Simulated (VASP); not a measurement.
# InSe2 (Pmn2_1) in VASP: further runs

InSe2 is run at these levels: PBEsol; tasks: single point.

Program: VASP 6.6.1. These are calculated values, not measurements. Logs are shortened: lines on timing, memory, paths and dates and some standing lists are left out, and cuts for length are marked.

## 1. The cell of the first run

Symmetry: Pmn2_1, No. 31, orthorhombic system. Conventional cell: a = 3.833 Å, b = 9.339 Å, c = 3.833 Å, α = 90.00°, β = 90.00°, γ = 90.00°. In (site symmetry m) has 9 Se at 2.77 to 3.74 Å and 4 In at 3.83 Å within 3.9 Å. Se (site symmetry m) has 5 In at 2.77 to 3.16 Å and 11 Se at 3.68 to 3.92 Å within 4.0 Å. Se (site symmetry m) has 11 Se at 2.71 to 3.92 Å and 4 In at 2.95 to 3.74 Å within 4.0 Å.

## 2. Single point, PBEsol (atoms displaced along several vibrational modes)

INCAR

```
SYSTEM = InSe2
PREC     = Accurate       ! precision mode
ENCUT    = 500            ! plane-wave cutoff, eV
EDIFF    = 1E-6           ! SCF threshold, eV
ISMEAR   = 0              ! smearing method
SIGMA    = 0.15           ! smearing width, eV
LREAL    = .FALSE.        ! projectors in reciprocal space
LASPH    = .TRUE.         ! aspherical terms in the spheres
NELM     = 120            ! most SCF steps
ALGO     = Normal         ! electronic algorithm
ISIF     = 2              ! what is computed and relaxed
LWAVE    = .FALSE.        ! write WAVECAR
LCHARG   = .FALSE.        ! write CHGCAR
GGA      = PS             ! functional
NBANDS   = 34             ! bands
GGA_COMPAT= .FALSE.
```

KPOINTS

```
Automatic mesh
0
G
  10 10 4
  0 0 0
```

POSCAR

```
InSe2
1.0
    3.8326248902      0.0000000000      0.0000000000
    0.0000000000      3.8326248902      0.0000000000
    0.0000000000      0.0000000000      9.3391386540
In Se
2 4
Direct
    0.0552532584      0.5000000000      0.7051305665
    0.5552532584      0.0000000000      0.2948694335
    0.0449063814      0.5000000000      0.3669976376
    0.5449063814      0.0000000000      0.6330023624
   -0.1252405372      0.0000000000      0.0077094904
    0.3747594628      0.5000000000     -0.0077094904
```

Potentials or basis: VASP PAW PBE potentials, release 64 (In_d, Se).

Started as:

```
$ cat potpaw_PBE.64/In_d/POTCAR potpaw_PBE.64/Se/POTCAR > POTCAR
$ mpirun -np 1 vasp_std > vasp.out
```

OUTCAR:

```text
SYSTEM = InSe2
   PREC = Accurate
   ENCUT = 500
   EDIFF = 1E-6
   ISMEAR = 0
   LREAL = .FALSE.
   LASPH = .TRUE.
   NELM = 120
   ISIF = 2
   GGA = PS

 ion  position               nearest neighbor table
   1  0.055  0.500  0.705-   4 2.77   4 2.77   4 2.82   4 2.82   6 2.95   3 3.16
   2  0.555  0.000  0.295-   3 2.77   3 2.77   3 2.82   3 2.82   5 2.95   4 3.16
   3  0.045  0.500  0.367-   2 2.77   2 2.77   2 2.82   2 2.82   1 3.16
   4  0.545  0.000  0.633-   1 2.77   1 2.77   1 2.82   1 2.82   2 3.16
   5  0.875  0.000  0.008-   6 2.71   6 2.71   6 2.71   6 2.71   2 2.95
   6  0.375  0.500  0.992-   5 2.71   5 2.71   5 2.71   5 2.71   1 2.95

  LATTYP: Found a simple tetragonal cell.
 ALAT       =     3.8326248902
 C/A-ratio  =     2.4367473785

  Lattice vectors:

 A1 = (   3.8326248902,   0.0000000000,   0.0000000000)
 A2 = (   0.0000000000,   3.8326248902,   0.0000000000)
 A3 = (   0.0000000000,   0.0000000000,   9.3391386540)

Analysis of symmetry for initial positions (statically):
=====================================================================
 Subroutine PRICEL returns:
 Original cell was already a primitive cell.

 Routine SETGRP: Setting up the symmetry group for a
 simple tetragonal supercell.

 Subroutine GETGRP returns: Found  4 space group operations
 (whereof  2 operations were pure point group operations)
 out of a pool of 16 trial point group operations.

The static configuration has the point symmetry C_1h.
 The point group associated with its full space group is C_2v.

Analysis of symmetry for dynamics (positions and initial velocities):
=====================================================================
 Subroutine PRICEL returns:
 Original cell was already a primitive cell.

 Routine SETGRP: Setting up the symmetry group for a
 simple tetragonal supercell.

 Subroutine GETGRP returns: Found  4 space group operations
 (whereof  2 operations were pure point group operations)
 out of a pool of 16 trial point group operations.

The dynamic configuration has the point symmetry C_1h.
 The point group associated with its full space group is C_2v.

 Subroutine INISYM returns: Found  4 space group operations
 (whereof  2 operations are pure point group operations),
 and found     1 'primitive' translations

----------------------------------------------------------------------------------------

                                     Primitive cell

  volume of cell :     137.1827

  direct lattice vectors                    reciprocal lattice vectors
     3.832624890  0.000000000  0.000000000     0.260917786  0.000000000  0.000000000
     0.000000000  3.832624890  0.000000000     0.000000000  0.260917786  0.000000000
     0.000000000  0.000000000  9.339138654     0.000000000  0.000000000  0.107076256

  length of vectors
     3.832624890  3.832624890  9.339138654     0.260917786  0.260917786  0.107076256

  position of ions in fractional coordinates (direct lattice)
     0.055253258  0.500000000  0.705130567
     0.555253258  0.000000000  0.294869433
     0.044906381  0.500000000  0.366997638
     0.544906381  0.000000000  0.633002362
     0.874759463  0.000000000  0.007709490
     0.374759463  0.500000000  0.992290510

  ion indices of the primitive-cell ions
   primitive index   ion index
                 1           1
                 2           2
                 3           3
                 4           4
                 5           5
                 6           6

----------------------------------------------------------------------------------------

 KPOINTS: Automatic mesh

Automatic generation of k-mesh.
 Grid dimensions read from file:
 generate k-points for:   10   10    4

 Generating k-lattice:

  Cartesian coordinates                     Fractional coordinates (reciprocal lattice)
     0.026091779  0.000000000  0.000000000     0.100000000  0.000000000  0.000000000
     0.000000000  0.026091779  0.000000000     0.000000000  0.100000000  0.000000000
     0.000000000  0.000000000  0.026769064     0.000000000  0.000000000  0.250000000

  Length of vectors
     0.026091779  0.026091779  0.026769064

  Shift w.r.t. Gamma in fractional coordinates (k-lattice)
     0.000000000  0.000000000  0.000000000

 Subroutine IBZKPT returns following result:
 ===========================================

 Found    108 irreducible k-points:

 Following reciprocal coordinates:
            Coordinates               Weight
  0.000000  0.000000  0.000000      1.000000
  0.100000  0.000000  0.000000      2.000000
  0.000000  0.100000  0.000000      2.000000
  0.200000  0.000000  0.000000      2.000000
  0.000000  0.200000  0.000000      2.000000
  0.300000  0.000000  0.000000      2.000000
[... 16 lines left out ...]
 -0.200000  0.300000  0.000000      4.000000
  0.400000  0.200000  0.000000      4.000000
 [... further k-points ...]
   k-points           NKPTS =    108   k-points in BZ     NKDIM =    108   number of bands    NBANDS=     34
   number of dos      NEDOS =    301   number of ions     NIONS =      6
   total plane-waves  NPLWV =  54880
   dimension x,y,z NGX =    28 NGY =   28 NGZ =   70
   dimension x,y,z NGXF=    56 NGYF=   56 NGZF=  140
   ions per type =               2   4
   NGX,Y,Z   is equivalent  to a cutoff of  12.15, 12.15, 12.46 a.u.
   NGXF,Y,Z  is equivalent  to a cutoff of  24.29, 24.29, 24.92 a.u.
 SYSTEM =  InSe2
   PREC   = accura    normal or accurate (medium, high low for compatibility)
   ISTART =      0    job   : 0-new  1-cont  2-samecut
   ICHARG =      2    charge: 1-file 2-atom 10-const
   ISPIN  =      1    spin polarized calculation?
   LNONCOLLINEAR =      F non collinear calculations
   LSORBIT =      F    spin-orbit coupling
   LASPH  =      T    aspherical Exc in radial PAW
   ENCUT  =  500.0 eV  36.75 Ry    6.06 a.u.   6.99  6.99 17.03*2*pi/ulx,y,z
   NELM   =    120;   NELMIN=  2; NELMDL= -5     # of ELM steps
   EDIFF  = 0.1E-05   stopping-criterion for ELM
   LREAL  =      F    real-space projection
   EDIFFG = 0.1E-04   stopping-criterion for IOM
   NSW    =      0    number of steps for IOM
   IBRION =     -1    ionic relax: 0-MD 1-quasi-New 2-CG
   NFREE  =      0    steps in history (QN), initial steepest desc. (CG)
   ISIF   =      2    stress and relaxation
   ISYM   =      2    0-nonsym 1-usesym 2-fastsym
   POTIM  = 0.5000    time-step for ionic-motion
   TEBEG  =    0.0;   TEEND  =   0.0 temperature during run
   PSTRESS=    0.0 pullay stress
   NELECT =      50.0000    total number of electrons
   NUPDOWN=      -1.0000    fix difference up-down
   EMIN   =  10.00;   EMAX   =-10.00  energy-range for DOS
   EFERMI =   0.00;   METHOD = LEGACY
   ISMEAR =     0;   SIGMA  =   0.15  broadening in eV -4-tet -1-fermi 0-gaus
   EFERMI_NEDOS =   21; number of points for ismear=-14 and -15
   IALGO  =     38    algorithm
   IMIX   =      4    mixing-type and parameters
     AMIX     =   0.40;   BMIX     =  1.00
     AMIX_MAG =   1.60;   BMIX_MAG =  1.00
  volume/ion in A,a.u.               =      22.86       154.29
  Fermi-wavevector in a.u.,A,eV,Ry     =   1.169405  2.209855 18.606082  1.367508
  Thomas-Fermi vector in A             =   2.305878
   LORBIT       =      0    0 simple, 1 ext, 2 COOP (PROOUT), +10 PAW based schemes
   GGA     = PS    functional components
   LHFCALC =     F    Hartree Fock is set to
   AEXX    =    0.0000 exact exchange contribution
   IVDW    =     0    specifies the selected vdW correction
   LEPSILON=     F    determine dielectric tensor
   LRPA    =     F    only Hartree local field effects (RPA)
 non-spin polarized calculation
 Gauss-broadening in eV      SIGMA  =   0.15
  energy-cutoff  :      500.00
  volume of cell :      137.18
 maximum number of plane-waves:      3504
   NGX = 13   NGY = 13   NGZ = 35

 number of electron      49.9999986 magnetization

 Free energy of the ion-electron system (eV)
  ---------------------------------------------------
  ext. energy  EPLUGINS =         0.00000000
  ---------------------------------------------------
  free energy    TOTEN  =       -22.88110989 eV

  energy without entropy =      -22.86152037  energy(sigma->0) =      -22.87131513

 E-fermi :   5.6811     XC(G=0): -10.3231

 val. band max:        5.6017361097   @ k =   0.3000   0.3000   0.5000
 cond. band min:       5.6836906224   @ k =   0.0000   0.1000   0.0000
 fundamental gap:      0.0819545127
 Fermi energy:         5.6811222814

 k-point     1 :       0.0000    0.0000    0.0000
  band No.  band energies     occupation
      1      -9.9329      2.00000
      2      -9.0690      2.00000
      3      -8.9962      2.00000
      4      -8.8134      2.00000
      5      -8.8093      2.00000
      6      -8.7581      2.00000
[... 26 lines left out ...]
     33      11.5706      0.00000
     34      11.8052      0.00000

 k-point     2 :       0.1000    0.0000    0.0000
  band No.  band energies     occupation
      1      -9.8516      2.00000
      2      -9.0513      2.00000
      3      -8.9705      2.00000
      4      -8.8065      2.00000
      5      -8.8023      2.00000
      6      -8.7618      2.00000
[... 26 lines left out ...]
     33      11.6269      0.00000
     34      11.6691      0.00000

 k-point     3 :       0.0000    0.1000    0.0000
  band No.  band energies     occupation
      1      -9.8515      2.00000
      2      -9.0510      2.00000
      3      -8.9707      2.00000
      4      -8.8068      2.00000
      5      -8.8025      2.00000
      6      -8.7647      2.00000
[... 26 lines left out ...]
     33      11.2796      0.00000
     34      12.0211      0.00000

 k-point     4 :       0.2000    0.0000    0.0000
  band No.  band energies     occupation
      1      -9.6138      2.00000
      2      -9.0066      2.00000
      3      -8.9048      2.00000
      4      -8.7923      2.00000
      5      -8.7857      2.00000
      6      -8.7755      2.00000
[... 26 lines left out ...]
     33      11.1511      0.00000
     34      11.7621      0.00000

 k-point     5 :       0.0000    0.2000    0.0000
  band No.  band energies     occupation
      1      -9.6132      2.00000
      2      -9.0054      2.00000
      3      -8.9068      2.00000
      4      -8.7934      2.00000
      5      -8.7918      2.00000
      6      -8.7777      2.00000
[... 621 lines left out ...]
 k-point    22 :       0.3000    0.2000    0.0000
  band No.  band energies     occupation
      1      -9.0629      2.00000
      2      -9.0123      2.00000
      3      -8.9728      2.00000
      4      -8.8104      2.00000
      5      -8.7880      2.00000
      6      -8.7851      2.00000
[... 26 lines left out ...]
     33      11.0908      0.00000
     34      11.9884      0.00000

 k-point    23 :      -0.2000    0.3000    0.0000
  band No.  band energies     occupation
      1      -9.0588      2.00000
      2      -9.0127      2.00000
      3      -8.9755      2.00000
      4      -8.8077      2.00000
      5      -8.7822      2.00000
      6      -8.7773      2.00000
[... 26 lines left out ...]
     33      10.9572      0.00000
     34      12.0796      0.00000

 k-point    24 :       0.4000    0.2000    0.0000
  band No.  band energies     occupation
      1      -9.0277      2.00000
      2      -9.0193      2.00000
      3      -8.8917      2.00000
      4      -8.8199      2.00000
      5      -8.7997      2.00000
      6      -8.7959      2.00000
[... 26 lines left out ...]
     33      11.4687      0.00000
     34      11.7837      0.00000

 [... further k-points ...]

------------------------ aborting loop because EDIFF is reached ----------------------------------------

  FORCE on cell =-STRESS in cart. coord.  units (eV):
  Direction    XX          YY          ZZ          XY          YZ          ZX
  --------------------------------------------------------------------------------------
  -------------------------------------------------------------------------------------
  Total       -0.3135119      1.2420481      0.7450753      0.0000000      0.0000000      0.0000000
  in kB       -3.6615513     14.5060626      8.7018440      0.0000000      0.0000000      0.0000000
  external PRESSURE =       6.5154518 kB  Pullay stress =       0.0000000 kB

 VOLUME and BASIS-vectors are now :
 -----------------------------------------------------------------------------
  energy-cutoff  :      500.00
  volume of cell :      137.18
      direct lattice vectors                 reciprocal lattice vectors
     3.832624890  0.000000000  0.000000000     0.260917786  0.000000000  0.000000000
     0.000000000  3.832624890  0.000000000     0.000000000  0.260917786  0.000000000
     0.000000000  0.000000000  9.339138654     0.000000000  0.000000000  0.107076256

 POSITION                                       TOTAL-FORCE (eV/Angst)
 -----------------------------------------------------------------------------------
      0.21177      1.91631      6.58531         0.028764      0.000000     -0.040854
      2.12808      0.00000      2.75383         0.028764      0.000000      0.040854
      0.17211      1.91631      3.42744         0.156671      0.000000     -0.032747
      2.08842      0.00000      5.91170         0.156671      0.000000      0.032747
      3.35262      0.00000      0.07200        -0.185435      0.000000      0.123821
      1.43631      1.91631      9.26714        -0.185435      0.000000     -0.123821
 -----------------------------------------------------------------------------------
    total drift:                                0.000191      0.000000      0.000004

  FREE ENERGIE OF THE ION-ELECTRON SYSTEM (eV)
  ---------------------------------------------------
  free  energy   TOTEN  =       -22.8811098905 eV

  energy  without entropy=      -22.8615203727  energy(sigma->0) =      -22.87131513
```

It took 12 min on 1 thread of Oxide Virtual Turin-like, shared host; peak memory 0.45 GiB.

Results:

- Free energy: -22.8811 eV
- Pressure: 0.7 GPa
- Largest force: 0.223 eV/Å
- Band gap on the k mesh: zero (bands 25 and 26 overlap by 1.96 eV)

Forces on the atoms (eV/Å):
```
In   0.029  0.000 -0.041
In   0.029  0.000  0.041
Se   0.157  0.000 -0.033
Se   0.157  0.000  0.033
Se  -0.185  0.000  0.124
Se  -0.185  0.000 -0.124
```

Stress tensor (GPa, compression positive):
```
-0.37  0.00  0.00
 0.00  1.45  0.00
 0.00  0.00  0.87
```

Levels at points of the mesh, in eV from the Fermi level:
| k point | band 23 | band 24 | band 25 | band 26 | band 27 | band 28 |
| --- | --- | --- | --- | --- | --- | --- |
| (0.00, 0.00, 0.00) | -1.84 | -1.81 | 0.18 | 0.75 | 2.79 | 2.90 |
| (0.50, 0.00, 0.00) | -1.26 | -1.26 | -1.00 | -1.00 | 1.90 | 1.90 |
| (0.00, 0.50, 0.00) | -1.50 | -1.50 | -1.00 | -1.00 | 2.08 | 2.08 |
| (0.50, 0.50, 0.00) | -1.73 | -1.73 | -1.01 | -1.01 | 2.63 | 2.63 |
| (0.00, 0.00, 0.50) | -1.72 | -0.91 | -0.13 | 0.74 | 2.08 | 2.90 |
| (0.50, 0.00, 0.50) | -1.02 | -1.02 | -0.87 | -0.87 | 1.23 | 1.23 |
| (0.00, 0.50, 0.50) | -1.13 | -1.13 | -0.96 | -0.96 | 1.40 | 1.40 |
| (0.50, 0.50, 0.50) | -2.54 | -2.54 | -0.84 | -0.84 | 3.23 | 3.23 |

Caveat: the cell differs from its parent crystal (atoms displaced along several vibrational modes); the PAW data sets were made with another functional, which shifts forces and pressure a little; spin-orbit coupling is left out, which moves the levels of the heavy elements.

(Part 1 of 2 ends here.)

The gap in the log of VASP goes by the Fermi energy; the results here count the filled bands.